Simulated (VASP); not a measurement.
# SnTe3 (Fm-3m) in VASP: relaxation of cell and atoms with PBE

Aim: the relaxation of cell and atoms of SnTe3 with PBE.

All numbers are computed with VASP 6.6.1; they aren't measurements. Logs are shortened: lines on timing, memory, paths and dates and some standing lists are left out, and cuts for length are marked.

## Step 1: The cell of the first run

Symmetry: Fm-3m, No. 225, cubic system. Conventional cell: a = 7.722 Å, b = 7.722 Å, c = 7.722 Å, α = 90.00°, β = 90.00°, γ = 90.00°. Within 4.4 Å of Sn (site symmetry m-3m) lie 14 Te at 3.34 to 3.86 Å. Within 4.4 Å of Te (site symmetry -43m) lie 4 Sn at 3.34 Å and 10 Te at 3.34 to 3.86 Å. Te (site symmetry m-3m) has 8 Te at 3.34 Å and 6 Sn at 3.86 Å within 4.4 Å.

## Step 2: Relaxation of cell and atoms, PBE

INCAR reads:

```
SYSTEM = SnTe3
PREC     = Accurate       ! precision mode
ENCUT    = 500            ! plane-wave cutoff, eV
EDIFF    = 1E-7           ! SCF threshold, eV
ISMEAR   = -1             ! smearing method
SIGMA    = 0.05           ! smearing width, eV
LREAL    = .False.        ! projectors in reciprocal space
LASPH    = .True.         ! aspherical terms in the spheres
NELM     = 120            ! most SCF steps
ALGO     = Normal         ! electronic algorithm
ISIF     = 3              ! what is computed and relaxed
LWAVE    = .False.        ! write WAVECAR
LCHARG   = .False.        ! write CHGCAR
GGA      = PE             ! functional
IBRION   = 2              ! ionic algorithm
NSW      = 80             ! ionic steps
EDIFFG   = -0.02          ! ionic threshold
GGA_COMPAT= .False.      
NELMIN   = 4
```

KPOINTS reads:

```
Automatic mesh
0
Gamma
  6 6 6
  0 0 0
```

POSCAR reads:

```
SnTe3
1.0
    0.0000000000      3.8612190000      3.8612190000
    3.8612190000      0.0000000000      3.8612190000
    3.8612190000      3.8612190000      0.0000000000
Sn Te
1 3
Direct
    0.0000000000      0.0000000000      0.0000000000
    0.2500000000      0.2500000000      0.2500000000
    0.7500000000      0.7500000000      0.7500000000
    0.5000000000      0.5000000000      0.5000000000
```

Potentials or basis: VASP PAW PBE potentials, release 64 (Sn_d, Te).

On the command line:

```console
cat potpaw_PBE.64/Sn_d/POTCAR potpaw_PBE.64/Te/POTCAR > POTCAR
mpirun -np 1 vasp_std > vasp.out
```

OUTCAR:

```text
SYSTEM = SnTe3
   PREC = Accurate
   ENCUT = 500
   EDIFF = 1E-7
   ISMEAR = -1
   LREAL = .False.
   LASPH = .True.
   NELM = 120
   ISIF = 3
   GGA = PE
   IBRION = 2
   NSW = 80
   EDIFFG = -0.02
   NELMIN = 4

 ion  position               nearest neighbor table
   1  0.000  0.000  0.000-   3 3.34   3 3.34   3 3.34   2 3.34   3 3.34   2 3.34   2 3.34   2 3.34

   2  0.250  0.250  0.250-   1 3.34   1 3.34   1 3.34   1 3.34   4 3.34   4 3.34   4 3.34   4 3.34

   3  0.750  0.750  0.750-   4 3.34   4 3.34   4 3.34   1 3.34   4 3.34   1 3.34   1 3.34   1 3.34

   4  0.500  0.500  0.500-   2 3.34   2 3.34   2 3.34   2 3.34   3 3.34   3 3.34   3 3.34   3 3.34

  LATTYP: Found a face centered cubic cell.
 ALAT       =     7.7224380000

  Lattice vectors:

 A1 = (   0.0000000000,   3.8612190000,   3.8612190000)
 A2 = (   3.8612190000,   0.0000000000,   3.8612190000)
 A3 = (   3.8612190000,   3.8612190000,   0.0000000000)

Analysis of symmetry for initial positions (statically):
=====================================================================
 Subroutine PRICEL returns:
 Original cell was already a primitive cell.

 Routine SETGRP: Setting up the symmetry group for a
 face centered cubic supercell.

 Subroutine GETGRP returns: Found 48 space group operations
 (whereof 48 operations were pure point group operations)
 out of a pool of 48 trial point group operations.

The static configuration has the point symmetry O_h .

Analysis of symmetry for dynamics (positions and initial velocities):
=====================================================================
 Subroutine PRICEL returns:
 Original cell was already a primitive cell.

 Routine SETGRP: Setting up the symmetry group for a
 face centered cubic supercell.

 Subroutine GETGRP returns: Found 48 space group operations
 (whereof 48 operations were pure point group operations)
 out of a pool of 48 trial point group operations.

The dynamic configuration has the point symmetry O_h .

 Subroutine INISYM returns: Found 48 space group operations
 (whereof 48 operations are pure point group operations),
 and found     1 'primitive' translations

----------------------------------------------------------------------------------------

                                     Primitive cell

  volume of cell :     115.1339

  direct lattice vectors                    reciprocal lattice vectors
     0.000000000  3.861219000  3.861219000    -0.129492785  0.129492785  0.129492785
     3.861219000  0.000000000  3.861219000     0.129492785 -0.129492785  0.129492785
     3.861219000  3.861219000  0.000000000     0.129492785  0.129492785 -0.129492785

  length of vectors
     5.460588277  5.460588277  5.460588277     0.224288082  0.224288082  0.224288082

  position of ions in fractional coordinates (direct lattice)
     0.000000000  0.000000000  0.000000000
     0.250000000  0.250000000  0.250000000
     0.750000000  0.750000000  0.750000000
     0.500000000  0.500000000  0.500000000

  ion indices of the primitive-cell ions
   primitive index   ion index
                 1           1
                 2           2
                 3           3
                 4           4

----------------------------------------------------------------------------------------

 KPOINTS: Automatic mesh

Automatic generation of k-mesh.
 Grid dimensions read from file:
 generate k-points for:    6    6    6

 Generating k-lattice:

  Cartesian coordinates                     Fractional coordinates (reciprocal lattice)
    -0.021582131  0.021582131  0.021582131     0.166666667  0.000000000  0.000000000
     0.021582131 -0.021582131  0.021582131     0.000000000  0.166666667  0.000000000
     0.021582131  0.021582131 -0.021582131     0.000000000  0.000000000  0.166666667

  Length of vectors
     0.037381347  0.037381347  0.037381347

  Shift w.r.t. Gamma in fractional coordinates (k-lattice)
     0.000000000  0.000000000  0.000000000

 Subroutine IBZKPT returns following result:
 ===========================================

 Found     16 irreducible k-points:

 Following reciprocal coordinates:
            Coordinates               Weight
  0.000000  0.000000  0.000000      1.000000
  0.166667  0.000000  0.000000      8.000000
  0.333333  0.000000  0.000000      8.000000
  0.500000  0.000000  0.000000      4.000000
  0.166667  0.166667  0.000000      6.000000
  0.333333  0.166667  0.000000     24.000000
[... 8 lines left out ...]
 -0.333333  0.333333  0.166667     24.000000
 -0.333333  0.500000  0.166667     12.000000
   k-points           NKPTS =     16   k-points in BZ     NKDIM =     16   number of bands    NBANDS=     20
   number of dos      NEDOS =    301   number of ions     NIONS =      4
   total plane-waves  NPLWV =  64000
   dimension x,y,z NGX =    40 NGY =   40 NGZ =   40
   dimension x,y,z NGXF=    80 NGYF=   80 NGZF=   80
   ions per type =               1   3
   NGX,Y,Z   is equivalent  to a cutoff of  12.18, 12.18, 12.18 a.u.
   NGXF,Y,Z  is equivalent  to a cutoff of  24.36, 24.36, 24.36 a.u.
 SYSTEM =  SnTe3
   PREC   = accura    normal or accurate (medium, high low for compatibility)
   ISTART =      0    job   : 0-new  1-cont  2-samecut
   ICHARG =      2    charge: 1-file 2-atom 10-const
   ISPIN  =      1    spin polarized calculation?
   LNONCOLLINEAR =      F non collinear calculations
   LSORBIT =      F    spin-orbit coupling
   LASPH  =      T    aspherical Exc in radial PAW
   ENCUT  =  500.0 eV  36.75 Ry    6.06 a.u.   9.96  9.96  9.96*2*pi/ulx,y,z
   NELM   =    120;   NELMIN=  4; NELMDL= -5     # of ELM steps
   EDIFF  = 0.1E-06   stopping-criterion for ELM
   LREAL  =      F    real-space projection
   EDIFFG = -.2E-01   stopping-criterion for IOM
   NSW    =     80    number of steps for IOM
   IBRION =      2    ionic relax: 0-MD 1-quasi-New 2-CG
   NFREE  =      1    steps in history (QN), initial steepest desc. (CG)
   ISIF   =      3    stress and relaxation
   ISYM   =      2    0-nonsym 1-usesym 2-fastsym
   POTIM  = 0.5000    time-step for ionic-motion
   TEBEG  =    0.0;   TEEND  =   0.0 temperature during run
   PSTRESS=    0.0 pullay stress
   NELECT =      32.0000    total number of electrons
   NUPDOWN=      -1.0000    fix difference up-down
   EMIN   =  10.00;   EMAX   =-10.00  energy-range for DOS
   EFERMI =   0.00;   METHOD = LEGACY
   ISMEAR =    -1;   SIGMA  =   0.05  broadening in eV -4-tet -1-fermi 0-gaus
   EFERMI_NEDOS =   21; number of points for ismear=-14 and -15
   IALGO  =     38    algorithm
   IMIX   =      4    mixing-type and parameters
     AMIX     =   0.40;   BMIX     =  1.00
     AMIX_MAG =   1.60;   BMIX_MAG =  1.00
  volume/ion in A,a.u.               =      28.78       194.24
  Fermi-wavevector in a.u.,A,eV,Ry     =   1.068375  2.018936 15.530032  1.141425
  Thomas-Fermi vector in A             =   2.204021
   LORBIT       =      0    0 simple, 1 ext, 2 COOP (PROOUT), +10 PAW based schemes
   GGA     = PE    functional components
   LHFCALC =     F    Hartree Fock is set to
   AEXX    =    0.0000 exact exchange contribution
   IVDW    =     0    specifies the selected vdW correction
   LEPSILON=     F    determine dielectric tensor
   LRPA    =     F    only Hartree local field effects (RPA)
 conjugate gradient relaxation of ions
 non-spin polarized calculation
  energy-cutoff  :      500.00
  volume of cell :      115.13
 maximum number of plane-waves:      2954
   NGX = 19   NGY = 19   NGZ = 19

 number of electron      31.9999996 magnetization

 Free energy of the ion-electron system (eV)
  ---------------------------------------------------
  ext. energy  EPLUGINS =         0.00000000
  ---------------------------------------------------
  free energy    TOTEN  =       -12.62621343 eV

  energy without entropy =      -12.59270616  energy(sigma->0) =      -12.60945980

 E-fermi :   7.7109     XC(G=0): -10.0324

 val. band max:        7.6485044225   @ k =   0.5000   0.3333   0.0000
 cond. band min:       7.7121433382   @ k =   0.3333   0.0000   0.0000
 fundamental gap:      0.0636389157
 Fermi energy:         7.7108946816

 k-point     1 :       0.0000    0.0000    0.0000
  band No.  band energies     occupation
      1     -13.9081      2.00000
      2     -13.9081      2.00000
      3     -13.9081      2.00000
      4     -13.9047      2.00000
      5     -13.9047      2.00000
      6      -5.7466      2.00000
[... 12 lines left out ...]
     19      10.8068      0.00000
     20      10.8068      0.00000

 k-point     2 :       0.1667    0.0000    0.0000
  band No.  band energies     occupation
      1     -13.9084      2.00000
      2     -13.9079      2.00000
      3     -13.9079      2.00000
      4     -13.9047      2.00000
      5     -13.9047      2.00000
      6      -5.5734      2.00000
[... 12 lines left out ...]
     19      10.5316      0.00000
     20      11.2977      0.00000

 k-point     3 :       0.3333    0.0000    0.0000
  band No.  band energies     occupation
      1     -13.9089      2.00000
      2     -13.9076      2.00000
      3     -13.9076      2.00000
      4     -13.9047      2.00000
      5     -13.9047      2.00000
      6      -5.0846      2.00000
[... 12 lines left out ...]
     19      10.1255      0.00000
     20      10.4968      0.00000

 k-point     4 :       0.5000    0.0000    0.0000
  band No.  band energies     occupation
      1     -13.9091      2.00000
      2     -13.9074      2.00000
      3     -13.9074      2.00000
      4     -13.9046      2.00000
      5     -13.9046      2.00000
      6      -4.5939      2.00000
[... 245 lines left out ...]
 k-point    15 :      -0.3333    0.3333    0.1667
  band No.  band energies     occupation
      1     -13.9086      2.00000
      2     -13.9082      2.00000
      3     -13.9068      2.00000
      4     -13.9051      2.00000
      5     -13.9046      2.00000
      6      -4.1836      2.00000
[... 12 lines left out ...]
     19      10.2200      0.00000
     20      10.7413      0.00000

 k-point    16 :      -0.3333    0.5000    0.1667
  band No.  band energies     occupation
      1     -13.9094      2.00000
      2     -13.9075      2.00000
      3     -13.9065      2.00000
      4     -13.9053      2.00000
      5     -13.9044      2.00000
      6      -3.8452      2.00000
[... 12 lines left out ...]
     19       9.9318      0.00000
     20      10.4751      0.00000

------------------------ aborting loop because EDIFF is reached ----------------------------------------

  FORCE on cell =-STRESS in cart. coord.  units (eV):
  Direction    XX          YY          ZZ          XY          YZ          ZX
  --------------------------------------------------------------------------------------
  -------------------------------------------------------------------------------------
  Total        0.0607797      0.0607797      0.0607797      0.0000000      0.0000000      0.0000000
  in kB        0.8457958      0.8457958      0.8457958      0.0000000      0.0000000      0.0000000
  external PRESSURE =       0.8457958 kB  Pullay stress =       0.0000000 kB

 VOLUME and BASIS-vectors are now :
 -----------------------------------------------------------------------------
  energy-cutoff  :      500.00
  volume of cell :      115.13
      direct lattice vectors                 reciprocal lattice vectors
     0.000000000  3.861219000  3.861219000    -0.129492785  0.129492785  0.129492785
     3.861219000  0.000000000  3.861219000     0.129492785 -0.129492785  0.129492785
     3.861219000  3.861219000  0.000000000     0.129492785  0.129492785 -0.129492785

 POSITION                                       TOTAL-FORCE (eV/Angst)
 -----------------------------------------------------------------------------------
      0.00000      0.00000      0.00000         0.000000      0.000000      0.000000
      1.93061      1.93061      1.93061        -0.000000     -0.000000     -0.000000
      5.79183      5.79183      5.79183         0.000000      0.000000      0.000000
      3.86122      3.86122      3.86122         0.000000      0.000000      0.000000
 -----------------------------------------------------------------------------------
    total drift:                               -0.000000      0.000000      0.000000

  FREE ENERGIE OF THE ION-ELECTRON SYSTEM (eV)
  ---------------------------------------------------
  free  energy   TOTEN  =       -12.6262134334 eV

  energy  without entropy=      -12.5927061650  energy(sigma->0) =      -12.60945980

 reached required accuracy - stopping structural energy minimisation
```

Wall time 39 s (1 thread of AMD EPYC (Zen 3), shared host); peak memory 0.22 GiB.

Results:

* Free energy: -12.6262 eV
* Pressure after relaxing: 0.1 GPa
* Band gap on the k mesh: zero (bands 16 and 17 overlap by 2.22 eV)

Final structure:
```cif
data_structure
_symmetry_space_group_name_H-M 'P 1'
_symmetry_Int_Tables_number 1
_cell_length_a 5.4606
_cell_length_b 5.4606
_cell_length_c 5.4606
_cell_angle_alpha 60.000
_cell_angle_beta 60.000
_cell_angle_gamma 60.000
_cell_volume 115.13
loop_
_atom_site_label
_atom_site_type_symbol
_atom_site_fract_x
_atom_site_fract_y
_atom_site_fract_z
_atom_site_occupancy
Sn1 Sn 0.00000 0.00000 0.00000 1
Te1 Te 0.25000 0.25000 0.25000 1
Te2 Te 0.75000 0.75000 0.75000 1
Te3 Te 0.50000 0.50000 0.50000 1
```

Levels at points of the mesh, in eV from the Fermi level:
| k point | band 14 | band 15 | band 16 | band 17 | band 18 | band 19 |
| --- | --- | --- | --- | --- | --- | --- |
| (0.00, 0.00, 0.00) | -3.29 | -3.29 | -1.82 | -1.82 | -1.82 | 3.10 |
| (0.50, 0.00, 0.00) | -2.02 | -1.92 | 0.39 | 0.39 | 1.28 | 1.82 |
| (0.50, 0.50, 0.00) | -0.57 | -0.57 | 0.05 | 0.18 | 0.18 | 2.12 |

Caveat: the relaxation stopped at its first step, so nothing moved; spin-orbit coupling is left out, which moves the levels of the heavy elements.

The gap in the log of VASP goes by the Fermi energy; the results here count the filled bands.